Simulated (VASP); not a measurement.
A run of VASP 6.6.1 is set up as follows.

Contents of INCAR:

```
SYSTEM = Al8N
ALGO = Normal
DIPOL = 0.5 0.5 0.414
EDIFF = 1E-7
ENCUT = 520
GGA = PE
IDIPOL = 3
ISIF = 2
ISMEAR = 0
LASPH = .True.
LCHARG = .True.
LDIPOL = .True.
LELF = .True.
LREAL = .False.
LVACPOTAV = .True.
LVHAR = .True.
LWAVE = .False.
NBANDS = 24
NELM = 60
PREC = Accurate
SIGMA = 0.1
```

KPOINTS

```
k-points
0
Gamma
  9 9 1
  0 0 0
```

Contents of POSCAR:

```
Al8N
1.0
    2.8535431553      0.0000000000      0.0000000000
   -1.4267715776      2.4712408633      0.0000000000
    0.0000000000      0.0000000000     31.9749291745
Al N
8 1
Direct
    0.3333333333      0.6666666667      0.1250980097
    0.0000000000      0.0000000000      0.1984481219
    0.6666666667      0.3333333333      0.2717982342
    0.0000000000      0.0000000000      0.3451483464
    0.3333333333      0.6666666667      0.4179223923
    0.0000000000      0.0000000000      0.4916598226
    0.6666666667      0.3333333333      0.5654146322
    0.0000000000      0.0000000000      0.6403432221
    0.1666666667      0.6666666667      0.6739202932
```

Potentials or basis: VASP PAW PBE potentials, release 64 (Al, N).

Launch:

```console
$ cat potpaw_PBE.64/Al/POTCAR potpaw_PBE.64/N/POTCAR > POTCAR
$ mpirun -np 1 vasp_std > vasp.out
```

Q: What does it give for the largest force?

A: 5.275 eV/Å.

Q: Predict the band gap on the k mesh.

A: Zero (an odd number of electrons rules out a gap without spin polarisation).

Forces in eV/Å, atoms in the order of the input:
```
Al   0.004  0.000 -0.041
Al  -0.001  0.002  0.012
Al   0.002 -0.001 -0.031
Al   0.007 -0.001 -0.069
Al  -0.026  0.000  0.213
Al   0.015 -0.012 -0.126
Al  -0.009 -0.001 -0.155
Al  -4.064  3.357  0.203
N    4.072 -3.345 -0.005
```

Time and hardware: the PBE single point behind this (9 atoms in its input) took 8.4 min (wall time) on one MPI rank of Intel Xeon Platinum 8488C (Sapphire Rapids). The host was shared, so the time is rough.
